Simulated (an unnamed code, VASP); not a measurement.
**Ta4C3 in VASP and in the unnamed code**

```xyz
14
Lattice="0.0000 -4.4248 0.0000 0.0000 0.0000 -4.4248 8.8496 -1.3274 0.0000" Properties=species:S:1:pos:R:3 pbc="T T T"
Ta    7.7434   -2.2124   -2.2124
Ta    3.3186   -2.2124   -2.2124
Ta    1.1062    0.0000   -2.2124
Ta    5.5310    0.0000   -2.2124
Ta    1.1062   -2.2124   -4.4248
Ta    5.5310   -2.2124   -4.4248
Ta    3.3186   -4.4248   -4.4248
Ta    7.7434   -4.4248   -4.4248
C     1.1062    0.0000   -4.4248
C     5.5310    0.0000   -4.4248
C     7.7434   -2.2124   -4.4248
C     3.3186   -2.2124   -4.4248
C     3.3186   -4.4248   -2.2124
C     7.7434   -4.4248   -2.2124
```

Alike in both runs: task single point; functional r2SCAN; k mesh 9 × 9 × 5; occupations gaussian, width 0.15 eV; no spin polarisation.

|  | VASP | unnamed code |
| --- | --- | --- |
| version | VASP 6.6.1 | unnamed code |
| potentials or method | VASP PAW PBE potentials, release 64 (Ta_pv, C) | scalar-relativistic, plane waves, PAW |
| plane-wave cutoff (eV) | 520 | 500 |
| valence electrons in the cell | 112 | 128 |

```csv
,VASP,unnamed code,unnamed code less VASP
gap on the k mesh at the Fermi level (eV),none,none,-
pressure (GPa),7.4,6.2,-1.22
"traceless stress, the component that is largest in VASP (GPa)",16.60,16.52,-0.084
rms of the force components (eV/Å),1.888,1.874,-0.0142
```

VASP's potentials were made for PBE, not for r2SCAN. Atom by atom the forces differ by 0.016 eV/Å (rms over components). A gap of «none» marks a metal or a gap that the smearing closes. VASP's potentials hold 112 valence electrons a cell and the unnamed code's 128, so a difference there can come from the potentials and not from the codes.

Neither program's run includes spin-orbit coupling.

How long it took:

- unnamed code: 100 s of wall time on 2 threads of a virtual AMD Turin (Zen 5), started by `dft run input.yaml --threads 2 --pin off --max-ram 5120MiB --backend cpu --events-out ev --progress --plain --runs-dir out`.

Each run was timed once on a host shared with other jobs, which can slow it. A run may also have computed things that aren't shown. The unnamed code was a development build. These times show the scale of the cost.
